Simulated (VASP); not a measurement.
Here is a VASP 6.6.1 calculation.

Contents of INCAR:

```
SYSTEM = RbOs2
PREC = Accurate
ENCUT = 600
EDIFF = 1E-6
ISMEAR = 0
SIGMA = 0.1
LREAL = .FALSE.
LASPH = .TRUE.
NELM = 120
ALGO = Normal
ISIF = 2
LWAVE = .FALSE.
LCHARG = .FALSE.
GGA = PE
NBANDS = 20
GGA_COMPAT = .FALSE.
```

The input KPOINTS:

```
regular mesh
0
G
  15 15 10
  0 0 0
```

POSCAR

```
RbOs2
1.0
    4.0474885903      0.0000000000      0.0000000000
   -2.0237442951      3.5052279407      0.0000000000
    0.0000000000      0.0000000000      5.9912631698
Rb Os
1 2
Direct
    0.0000000000      0.0000000000      0.0000000000
    0.6666666667      0.3333333333      0.5334655703
    0.3333333333      0.6666666667      0.4665344297
```

Potentials or basis: VASP PAW PBE potentials, release 64 (Rb_sv, Os).

Launch:

```console
$ cat potpaw_PBE.64/Rb_sv/POTCAR potpaw_PBE.64/Os/POTCAR > POTCAR
$ mpirun -np 1 vasp_std > vasp.out
```

Q: What does it give for the band gap on the k mesh?

A: Zero (an odd number of electrons rules out a gap without spin polarisation).

Q: What does it give for the pressure?

A: -0.5 GPa.

Q: Estimate the largest force.

A: 0.052 eV/Å.

Stress tensor (GPa, compression positive):
```
-0.70  0.00  0.00
 0.00 -0.70  0.00
 0.00  0.00 -0.09
```

Caveat: spin-orbit coupling is left out, which moves the levels of the heavy elements.

Cost: the PBE single point behind this (3 atoms in its input) took 4.4 min (wall time) on one MPI rank of Intel Xeon Platinum 8259CL (Skylake/Cascade Lake). The host was shared with other jobs.
